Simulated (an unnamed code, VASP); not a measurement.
Given: the input of a run of the unnamed code on CsBr.

input.yaml

```yaml
crystal:
  lattice:
    - [4.285939, -0.051091, 0.043094]
    - [-0.051091, 4.354032, -0.048527]
    - [0.043094, -0.048527, 4.338757]
  atoms:
    - { symbol: Cs, position: [0.0, 0.0, 0.0] }
    - { symbol: Br, position: [0.5, 0.5, 0.5] }
kpoints:
  mp_grid: { grid: [4, 4, 4] }
scf:
  occupations: { method: fermi_dirac, width: 0.02 }
hamiltonian:
  xc: pbe
  pseudopotentials: { kind: all_electron, lapw: { basis_error: 0.002 } }
output:
  forces: true
  stress: true
  eigenvalues: true
```

Potentials or basis: all-electron LAPW, scalar-relativistic.

Command:

```console
$ dft run input.yaml --threads 1 --pin off --max-ram 3072MiB --backend cpu --events-out ev --progress --plain --runs-dir out
```

Set up the same calculation for VASP 6.6.1. Potentials there: VASP PAW PBE potentials, release 64 (Cs_sv, Br).

As run (the cutoff follows the program's own potentials):

The input INCAR:

```
  PREC = Accurate
  ENCUT = 500
  EDIFF = 1E-6
  ISMEAR = -1
  SIGMA = 0.02
  LREAL = False
  LASPH = True
  NELM = 120
  ALGO = Normal
  ISIF = 2
  LWAVE = False
  LCHARG = False
  GGA = PE
  NBANDS = 15
  GGA_COMPAT = False
```

The input KPOINTS:

```
regular mesh
0
Gamma
  4 4 4
```

The input POSCAR:

```
CsBr
1.0
    4.2859390000     -0.0510910000      0.0430940000
   -0.0510910000      4.3540320000     -0.0485270000
    0.0430940000     -0.0485270000      4.3387570000
Cs Br
1 1
Direct
    0.0000000000      0.0000000000      0.0000000000
    0.5000000000      0.5000000000      0.5000000000
```

Potentials or basis: VASP PAW PBE potentials, release 64 (Cs_sv, Br).

Run with:

```bash
$ cat potpaw_PBE.64/Cs_sv/POTCAR potpaw_PBE.64/Br/POTCAR > POTCAR
$ mpirun -np 1 vasp_std > vasp.out
```

Both were run:

|  | VASP | unnamed code | unnamed code less VASP |
| --- | --- | --- | --- |
| gap on the k mesh at the Fermi level (eV) | 4.37 | 4.38 | +0.014 |
| least direct gap on the mesh (eV) | 4.38 | 4.39 | +0.010 |
| pressure (GPa) | 0.7 | 0.6 | -0.05 |
| traceless stress, the component that is largest in VASP (GPa) | 0.21 | 0.21 | -0.001 |

The unnamed code ran all-electron here, and VASP with PAW potentials.

Spin-orbit coupling is off throughout.

How long it took:

- unnamed code: 9.3 s of wall time on 1 thread of an Intel Xeon at 2.7 GHz, started by `dft run input.yaml --threads 1 --pin off --max-ram 3072MiB --backend cpu --events-out ev --progress --plain --runs-dir out`.

Each time is that of a single run on a host shared with other jobs, which can slow it. A run may also have computed things that aren't shown. The unnamed code was a development build.
